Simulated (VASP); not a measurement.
A run of VASP 6.6.1 is set up as follows.

Contents of INCAR:

```
  ALGO = Normal
  DIPOL = 0.5 0.5 0.315
  EDIFF = 1E-6
  ENCUT = 520
  GGA = PE
  GGA_COMPAT = False
  IDIPOL = 3
  ISIF = 2
  ISMEAR = 0
  LASPH = True
  LCHARG = True
  LDIPOL = True
  LORBIT = 11
  LORBMOM = True
  LREAL = False
  LSORBIT = True
  LVACPOTAV = True
  LVHAR = True
  LWAVE = False
  MAGMOM = 0 0 0 0 0 0 0 0 0
  NBANDS = 39
  NELM = 150
  PREC = Accurate
  SIGMA = 0.01
```

The input KPOINTS:

```
k-points
0
Gamma
  12 12 1
```

Contents of POSCAR:

```
ZnBrF
1.0
    3.4791894028      0.0000000000      0.0000000000
   -1.7395947014      3.0130664074      0.0000000000
    0.0000000000      0.0000000000     28.5939098752
Zn F Br
1 1 1
Direct
    0.0000000000      0.0000000000      0.3227560386
    0.3333333333      0.6666666667      0.3527449043
    0.6666666667      0.3333333333      0.2687560726
```

Potentials or basis: VASP PAW PBE potentials, release 64 (Zn, F, Br).

Run with:

```bash
$ cat potpaw_PBE.64/Zn/POTCAR potpaw_PBE.64/F/POTCAR potpaw_PBE.64/Br/POTCAR > POTCAR
$ mpirun -np 1 vasp_ncl > vasp.out
```

Q: What does it give for the work function of the upper face?

A: 6.13 eV.

Q: Estimate the net moment.

A: 0.00 μB per cell.

Forces in eV/Å, atoms in the order of the input:
```
Zn   0.000  0.000  0.024
F    0.000  0.000  0.259
Br   0.000  0.000 -0.284
```

Run time: the PBE single point with spin-orbit coupling behind this (3 atoms in its input) took 33 min of wall time on one MPI rank of virtual AMD Turin. The host was shared with other jobs.
